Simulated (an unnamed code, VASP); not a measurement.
One calculation of Gd, two programs

The input INCAR:

```
SYSTEM = Gd
  ALGO = Normal
  EDIFF = 1E-6
  ENCUT = 520
  GGA = PE
  GGA_COMPAT = .FALSE.
  ISIF = 2
  ISMEAR = -1
  LASPH = .TRUE.
  LCHARG = .TRUE.
  LMAXMIX = 6
  LNONCOLLINEAR = .TRUE.
  LORBIT = 11
  LORBMOM = .TRUE.
  LREAL = .FALSE.
  LSORBIT = .TRUE.
  LVHAR = .TRUE.
  LWAVE = .FALSE.
  MAGMOM = 4.041 4.041 4.041 4.041 4.041 4.041
  NBANDS = 48
  NELM = 150
  PREC = Accurate
  SIGMA = 0.05
```

The input KPOINTS:

```
k-points
0
G
  6 6 4
  0 0 0
```

Contents of POSCAR:

```
Gd
1.0
    3.6360000000      0.0000000000      0.0000000000
   -1.8180000000      3.1488683682      0.0000000000
    0.0000000000      0.0000000000      5.7826000000
Gd
2
Direct
    0.6666666667      0.3333333333      0.7500000000
    0.3333333333      0.6666666667      0.2500000000
```

The input input.yaml:

```yaml
crystal:
  lattice:
    - [3.636, 0.0, 0.0]
    - [-1.818, 3.1488683682, 0.0]
    - [0.0, 0.0, 5.7826]
  atoms:
    - { symbol: Gd, position: [0.6666666667, 0.3333333333, 0.75], spin: 6.999, spin_axis: [4.041, 4.041, 4.041] }
    - { symbol: Gd, position: [0.3333333333, 0.6666666667, 0.25], spin: 6.999, spin_axis: [4.041, 4.041, 4.041] }
hamiltonian:
  xc: pbe
  pseudopotentials: { kind: paw_fr }
magnetization:
  noncollinear: true
  spin_orbit: true
kpoints:
  mp_grid: { grid: [6, 6, 4] }
  band_path:
    path:
      - [[0.0, 0.0, 0.0], [0.5, 0.0, 0.0], [0.3333333333, 0.3333333333, 0.0], [0.0, 0.0, 0.0], [0.0, 0.0, 0.5], [0.5, 0.0, 0.5], [0.3333333333, 0.3333333333, 0.5], [0.0, 0.0, 0.5]]
      - [[0.5, 0.0, 0.5], [0.5, 0.0, 0.0]]
      - [[0.3333333333, 0.3333333333, 0.0], [0.3333333333, 0.3333333333, 0.5]]
    npoints: 14
scf:
  occupations: { method: fermi_dirac, width: 0.05 }
  n_extra_bands: 6
output:
  forces: true
  stress: true
  eigenvalues: true
  fatbands: true
```

Alike in both runs: functional PBE; k mesh 6 × 6 × 4; occupations fermi-dirac, width 0.05 eV; non-collinear spin, spin-orbit coupling.

```csv
,VASP,unnamed code
version,VASP 6.6.1,unnamed code
potentials or method,"VASP PAW PBE potentials, release 64 (Gd)",unnamed-code PAW
plane-wave cutoff (eV),520,420
valence electrons in the cell,36,36
task,single point,band structure
```

```tsv
	VASP	unnamed code	unnamed code less VASP
pressure (GPa)	0.5	0.5	-0.02
traceless stress, the component that is largest in VASP (GPa)	0.27	0.27	+0.007
net moment per atom (μB)	7.64	7.64	+0.002
```

Time and hardware:

|  | VASP | unnamed code |
| --- | --- | --- |
| wall time | not given | 164 s |
| run on | 1 core | 2 threads |
| processor | Intel Xeon Platinum 8488C (Sapphire Rapids) | Intel Xeon at 2.5 GHz (Skylake/Cascade Lake) |
| launch command | `mpirun -np 1 vasp_ncl > vasp.out` | `dft run input.yaml --threads 2 --pin off --max-ram 5632MiB --backend cpu --events-out ev --progress --plain --runs-dir out` |

Each run was timed once on a shared host, so it is rough. A run may also have computed things that aren't shown. The unnamed code was a development build.
